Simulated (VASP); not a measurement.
Write the native input for VASP 6.6.1 that does the following.

```
Task                   : single point
Functional             : PBE
Potentials or basis    : VASP PAW PBE potentials, release 64 (Si, B)
Cutoff                 : 500 eV
k mesh                 : 7 × 7 × 7
Occupations            : gaussian, width 0.2 eV
Spin                   : no spin polarisation
Dipole correction      : no
Further INCAR settings : ALGO = Normal; EDIFF = 1e-06; NBANDS = 18
```

The structure of Si4B lies in POSCAR:

```
Si4B
1.0
   -1.3913775007      1.3913775007      8.1805729591
    1.3913775007     -1.3913775007      8.1805729591
    1.3913775007      1.3913775007     -8.1805729591
Si B
4 1
Direct
    0.4240005680      0.4240005680      0.0000000000
    0.8051432271      0.8051432271      0.0000000000
    0.1948567729      0.1948567729      0.0000000000
    0.5759994320      0.5759994320      0.0000000000
    0.0000000000      0.0000000000      0.0000000000
```

The cell was generated, and may not be a known phase.

One way to write it, as run:

INCAR

```
SYSTEM = Si4B
ALGO = Normal
EDIFF = 1E-6
ENCUT = 500
GGA = PE
GGA_COMPAT = .False.
ISIF = 2
ISMEAR = 0
LASPH = .True.
LCHARG = .False.
LREAL = .False.
LWAVE = .False.
NBANDS = 18
NELM = 120
PREC = Accurate
SIGMA = 0.2
```

KPOINTS

```
k-points
0
Gamma
  7 7 7
  0 0 0
```

Potentials or basis: VASP PAW PBE potentials, release 64 (Si, B).

Launch:

```sh
$ cat potpaw_PBE.64/Si/POTCAR potpaw_PBE.64/B/POTCAR > POTCAR
$ mpirun -np 1 vasp_std > vasp.out
```

It gave:

| Quantity | Value |
| --- | --- |
| Pressure | -0.2 GPa |
| Largest force | 0.037 eV/Å |
| Band gap on the k mesh | zero (an odd number of electrons rules out a gap without spin polarisation) |

Caveat: an odd number of electrons without spin polarisation forces a metal; a magnetic or distorted state may lie lower.

Wall time 6.2 min on 1 thread of Intel Xeon 8481C, on a shared host, peak memory 0.51 GiB.
